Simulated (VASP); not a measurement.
Wanted: the native input for a VASP 6.6.1 run.

| Property | Result |
| --- | --- |
| Task | electric field gradients |
| Functional | r2SCAN |
| Potentials or basis | VASP PAW PBE potentials, release 64 (Y_sv) |
| Cutoff | 520 eV |
| k mesh | 12 × 12 × 7 |
| Occupations | fermi-dirac, width 0.08 eV |
| Spin | no spin polarisation |
| Hubbard terms | Y d U = 3.0 eV |
| Dipole correction | no |
| Further INCAR settings | ALGO = Normal; EDIFF = 1e-08; NBANDS = 18 |

Crystal: Y.

```
Y
1.0
     3.69955    0.00000    0.00000
    -1.84978    3.20390    0.00000
     0.00000    0.00000    5.82303
Y
2
Cartesian
  0.0000 2.1359 1.4558
  1.8498 1.0680 4.3673
```

These files were run (other wordings do the same):

POSCAR

```
Y
1.0
    3.6995507901      0.0000000000      0.0000000000
   -1.8497753950      3.2039049668      0.0000000000
    0.0000000000      0.0000000000      5.8230323575
Y
2
Direct
    0.3333333333      0.6666666667      0.2500000000
    0.6666666667      0.3333333333      0.7500000000
```

INCAR.step1

```
SYSTEM = Y
ALGO = Normal ; EDIFF = 1E-4
ENCUT = 520 ; GGA = PE
ISMEAR = -1 ; LASPH = .True.
LCHARG = .False. ; LDAU = .True.
LDAUJ = 0 ; LDAUL = 2
LDAUTYPE = 2 ; LDAUU = 3
LMAXMIX = 4 ; LREAL = .False.
LWAVE = .True. ; NBANDS = 18
NELM = 150 ; PREC = Accurate
SIGMA = 0.08
```

INCAR.step2

```
SYSTEM = Y
ALGO = Normal ; EDIFF = 1E-8
ENCUT = 520 ; ISIF = 2
ISMEAR = -1 ; ISTART = 1
LASPH = .True. ; LCHARG = .False.
LDAU = .True. ; LDAUJ = 0
LDAUL = 2 ; LDAUPRINT = 1
LDAUTYPE = 2 ; LDAUU = 3
LEFG = .True. ; LMAXMIX = 4
LMIXTAU = .True. ; LREAL = .False.
LWAVE = .False. ; METAGGA = R2SCAN
NBANDS = 18 ; NELM = 150
PREC = Accurate ; SIGMA = 0.08
```

KPOINTS

```
k-points
0
Gamma
  12 12 7
  0 0 0
```

Potentials or basis: VASP PAW PBE potentials, release 64 (Y_sv).

Command:

```sh
$ cat potpaw_PBE.64/Y_sv/POTCAR > POTCAR
$ cp INCAR.step1 INCAR
$ mpirun -np 1 vasp_std > vasp.out
$ cp INCAR.step2 INCAR
$ mpirun -np 1 vasp_std > vasp.out
```

Results of the run:

```json
{"Pressure": "4.2 GPa", "Band gap on the k mesh": "zero (bands 11 and 12 overlap by 1.38 eV)", "Largest electric field gradient by atom": "Y +20.7 V/Å²"}
```

Caveat: the cell stands under pressure; without QUAD_EFG the Cq values of the log hold for a quadrupole moment of 1 mb, not for the nuclei; the PAW data sets were made with another functional, which shifts forces and pressure a little; U without spin polarisation on a metal has little footing; the U is typed as a test and isn't derived for this compound.

Run time: 11 min on 1 thread of Oxide Virtual Turin-like Processor, on a shared host, peak memory 0.23 GiB.
